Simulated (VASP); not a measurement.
Wanted: the native input for a VASP 6.6.1 run.

- Task: single point
- Functional: PBEsol
- Potentials or basis: VASP PAW PBE potentials, release 64 (O)
- Cutoff: 520 eV
- k mesh: 1 × 1 × 1
- Occupations: fermi-dirac, width 0.02 eV
- Spin: collinear spin, ferromagnetic start
- Starting moments: [1.0, 1.0] μB
- Dipole correction: no
- Further INCAR settings: ALGO = Normal; EDIFF = 1e-06; NBANDS = 17

The structure of O2 lies in POSCAR:

```
O
1.0
    9.0000000000      0.0000000000      0.0000000000
    0.0000000000      9.5000000000      0.0000000000
    0.0000000000      0.0000000000     10.0000000000
O
2
Direct
    0.5000000000      0.5000000000      0.4394962669
    0.5000000000      0.5000000000      0.5605037331
```

These files were run (other wordings do the same):

INCAR

```
  PREC = Accurate
  ENCUT = 520
  EDIFF = 1E-6
  ISMEAR = -1
  SIGMA = 0.02
  LREAL = False
  LASPH = True
  NELM = 150
  ALGO = Normal
  ISIF = 2
  LWAVE = False
  LCHARG = False
  ISPIN = 2
  MAGMOM = 1 1
  LORBIT = 11
  GGA = PS
  NBANDS = 17
```

KPOINTS

```
regular mesh
0
Gamma
  1 1 1
```

Potentials or basis: VASP PAW PBE potentials, release 64 (O).

The run is started by

```bash
$ cat potpaw_PBE.64/O/POTCAR > POTCAR
$ mpirun -np 1 vasp_gam > vasp.out
```

Results of the run:

| Item | Value |
| --- | --- |
| Largest force | 1.376 eV/Å |
| Gap between the frontier levels | 2.26 eV |
| Net moment | 2.00 μB per cell |
| Site moments | O +0.81 μB |
| Valence electrons inside the program's atomic spheres | O 4.92 |

Caveat: the standard files for N, O and F lose accuracy on very short bonds; the PAW data sets were made with another functional, which shifts forces and pressure a little.

It took 4.9 min on 1 thread of Intel Xeon 8259CL, on a shared host, peak memory 1 GiB.
